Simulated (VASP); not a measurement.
**Ta5AlB2: single point with PBE**

Crystal: Ta5AlB2.

```
Ta Al B
1.0
     6.26580    0.00000    0.00000
     0.00000    6.26580    0.00000
     0.00000    0.00000    3.24965
Ta Al B
5 1 2
Direct
  0.75097 0.75097 0.85971
  0.24903 0.24903 0.85971
  0.24903 0.75097 0.85971
  0.75097 0.24903 0.85971
  0.50000 0.50000 0.34731
  0.00000 0.00000 0.36441
  0.50000 0.00000 0.09702
  0.00000 0.50000 0.09702
```

The cell was generated, and may not be a known phase.

```yaml
Program: VASP 6.6.1
Task: single point
Functional: PBE
Potentials_or_basis: VASP PAW PBE potentials, release 64 (Ta_pv, Al, B)
Cutoff: 500 eV
k_mesh: 3 × 3 × 5
Occupations: gaussian, width 0.2 eV
Spin: no spin polarisation
Dipole_correction: no
Further_INCAR_settings: ALGO = Normal; EDIFF = 1e-06; NBANDS = 42
```

```yaml
Pressure: 0.8 GPa
Largest_force: 0.057 eV/Å
Band_gap_on_the_k_mesh: zero (bands 32 and 33 overlap by 0.26 eV)
```

Forces on the atoms (eV/Å):
```
Ta   0.017  0.017 -0.024
Ta  -0.017 -0.017 -0.024
Ta  -0.017  0.017 -0.024
Ta   0.017 -0.017 -0.024
Ta   0.000  0.000  0.018
Al   0.000  0.000 -0.035
B    0.000  0.000  0.057
B    0.000  0.000  0.057
```

Stress tensor (GPa, compression positive):
```
0.87 0.00 0.00
0.00 0.87 0.00
0.00 0.00 0.59
```

Levels at points of the mesh, in eV from the Fermi level:
```
           k point  band 28  band 29  band 30  band 31  band 32  band 33  band 34  band 35  band 36  band 37
(0.00, 0.00, 0.00)    -1.39    -0.65    -0.65    -0.11    -0.11    -0.03     0.58     1.77     2.12     2.19
```

Run time: 49 s on 1 thread of Intel Xeon 8481C, on a shared host, peak memory 0.24 GiB.

Caveat: the k points lie up to 0.39 Å⁻¹ apart; spin-orbit coupling is left out, which moves the levels of the heavy elements.
